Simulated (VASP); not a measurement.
A run of VASP 6.6.1 is set up as follows.

Contents of POSCAR:

```
K2BrF
1.0
    2.0890765175      1.2061288897      6.9682933658
   -2.0890765175      1.2061288897      6.9682933658
    0.0000000000     -2.4122577794      6.9682933658
F Br K
1 1 2
Direct
    1.0000000000      0.0000000000      0.0000000000
    0.5000000000      0.5000000000      0.5000000000
    0.2671398782      0.2671398782      0.2671398782
    0.7328601218      0.7328601218      0.7328601218
```

The input INCAR.step1:

```
  PREC = Accurate
  ENCUT = 520
  ISMEAR = 0
  SIGMA = 0.01
  LREAL = F
  LASPH = T
  NELM = 80
  NBANDS = 24
  GGA = PE
  ALGO = Normal
  EDIFF = 1E-4
  LWAVE = T
  LCHARG = F
```

File INCAR.step2:

```
  PREC = Accurate
  ENCUT = 520
  EDIFF = 1E-7
  ISMEAR = 0
  SIGMA = 0.01
  LREAL = F
  LASPH = T
  NELM = 80
  ALGO = Normal
  ISIF = 2
  LWAVE = F
  LCHARG = T
  METAGGA = R2SCAN
  LMIXTAU = T
  LELF = T
  LVHAR = T
  NBANDS = 24
  ISTART = 1
```

File KPOINTS:

```
Automatic mesh
0
Gamma
  8 8 8
```

Potentials or basis: VASP PAW PBE potentials, release 64 (F, Br, K_sv).

Run with:

```sh
$ cat potpaw_PBE.64/F/POTCAR potpaw_PBE.64/Br/POTCAR potpaw_PBE.64/K_sv/POTCAR > POTCAR
$ cp INCAR.step1 INCAR
$ mpirun -np 1 vasp_std > vasp.out
$ cp INCAR.step2 INCAR
$ mpirun -np 1 vasp_std > vasp.out
```

(1) Estimate the band gap on the k mesh.

(2) Estimate the pressure.

Results:

(1) 4.73 eV.

(2) 0.0 GPa.

Caveat: the PAW data sets were made with another functional, which shifts forces and pressure a little.

Time and hardware: the r2SCAN single point behind this (4 atoms in its input) took 49 min of wall time on one MPI rank of virtual AMD Turin. The host was shared, so the time is rough.
